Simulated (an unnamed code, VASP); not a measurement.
**Ga2Cl in VASP and in the unnamed code**

The input INCAR:

```
SYSTEM = Ga2Cl
  ALGO = Normal
  EDIFF = 1E-6
  EDIFFG = -0.04
  ENCUT = 600
  GGA = PE
  IBRION = 2
  ISIF = 3
  ISMEAR = 0
  LASPH = .True.
  LCHARG = .False.
  LREAL = .False.
  LWAVE = .False.
  NELM = 60
  NSW = 90
  PREC = Accurate
  SIGMA = 0.1
```

File KPOINTS:

```
k-points
0
Gamma
  4 4 4
  0 0 0
```

Contents of POSCAR:

```
Ga2Cl
1.0
    4.4911861352      0.0000000000      0.0000000000
    0.0000000000      4.4911861352      0.0000000000
    0.0000000000      0.0000000000      6.4655795506
Ga Cl
4 2
Direct
    0.0000000000      0.5000000000      0.2030000000
    0.0000000000      0.5000000000      0.7030000000
    0.5000000000      0.0000000000      0.2970000000
    0.5000000000      0.0000000000      0.7970000000
    0.0000000000      0.0000000000      0.0000000000
    0.5000000000      0.5000000000      0.5000000000
```

Input for the unnamed code:

```yaml
crystal:
  lattice:
    - [4.4911861352, 0.0, 0.0]
    - [0.0, 4.4911861352, 0.0]
    - [0.0, 0.0, 6.4655795506]
  atoms:
    - { symbol: Ga, position: [0.0, 0.5, 0.203] }
    - { symbol: Ga, position: [0.0, 0.5, 0.703] }
    - { symbol: Ga, position: [0.5, 0.0, 0.297] }
    - { symbol: Ga, position: [0.5, 0.0, 0.797] }
    - { symbol: Cl, position: [0.0, 0.0, 0.0] }
    - { symbol: Cl, position: [0.5, 0.5, 0.5] }
basis:
  ecutwfc: 420
kpoints:
  mp_grid: { grid: [4, 4, 4] }
hamiltonian:
  xc: pbe
scf:
  occupations: { method: gaussian, width: 0.1 }
  lower_state_search: "off"
output:
  forces: true
  stress: true
  eigenvalues: true
relax:
  adjacent_minimum: "off"
  f_tol: 0.04
  max_steps: 70
  cell: { stress_tol: 0.4 }
```

Alike in both runs: task relaxation of cell and atoms; functional PBE; k mesh 4 × 4 × 4; occupations gaussian, width 0.1 eV; no spin polarisation.

```csv
,VASP,unnamed code
version,VASP 6.6.1,unnamed code
potentials or method,"VASP PAW PBE potentials, release 64 (Ga_d, Cl), cutoff 600 eV","scalar-relativistic, plane waves, PAW"
valence electrons in the cell,66,66
```

```csv
,VASP,unnamed code,unnamed code less VASP
"gap on the k mesh at the Fermi level, each at its own relaxed structure (eV)",none,none,-
relaxed volume (Å³/atom),29.85,28.40,-1.451
relaxed length of the cell vector where the two differ most in proportion (Å),7.123,5.286,-1.8366
```

A gap of «none» marks a metal or a gap that the smearing closes. One of these differences is far larger than is usual between the two programs; its cause wasn't traced.

Noted on VASP's run: the volume moved by over 15 %.

How long it took:

- unnamed code: 165 s of wall time on 1 thread of an Intel Xeon Platinum 8488C (Sapphire Rapids), started by `dft run input.yaml --threads 1 --pin off --max-ram 2560MiB --backend cpu --events-out ev --progress --plain --runs-dir out`.

Each run was timed once on a shared host, so it is rough. The unnamed code's time covers its whole relaxation, of 23 steps. The unnamed code was a development build. These times show the scale of the cost.
